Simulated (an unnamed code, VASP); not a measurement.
# Two plane-wave programs on Mo3W

```
Mo W
1.0
     0.00000    3.16598    3.16598
     3.16598    0.00000    3.16598
     3.16598    3.16598    0.00000
Mo W
3 1
Direct
  0.25000 0.25000 0.25000
  0.75000 0.75000 0.75000
  0.50000 0.50000 0.50000
  0.00000 0.00000 0.00000
```

Alike in both runs: task single point; functional r2SCAN; k mesh 12 × 12 × 12; occupations gaussian, width 0.1 eV; no spin polarisation.

|  | VASP | unnamed code |
| --- | --- | --- |
| version | VASP 6.6.1 | unnamed code |
| potentials or method | VASP PAW PBE potentials, release 64 (Mo_sv, W_sv) | scalar-relativistic, plane waves, PAW |
| plane-wave cutoff (eV) | 550 | 500 |
| valence electrons in the cell | 56 | 56 |

The unnamed code gave:

```
gap on the k mesh at the Fermi level (eV) : none
pressure (GPa)                            : -2.9
```

Task: Which values does VASP return?

Result: gap on the k mesh at the Fermi level (eV): none; pressure (GPa): -1.8.

VASP's potentials were made for PBE, not for r2SCAN. A gap of «none» marks a metal or a gap that the smearing closes.

Spin-orbit coupling is off throughout.

Cost of the runs:

- unnamed code: 148 s of wall time on 1 thread of an Arm Neoverse N1, started by `dft run input.yaml --threads 1 --pin off --max-ram 2560MiB --backend cpu --events-out ev --progress --plain --runs-dir out`.

Each time is that of a single run on a host shared with other jobs, which can slow it. A time includes anything else that the run computed. The unnamed code was a development build. These times show the scale of the cost.
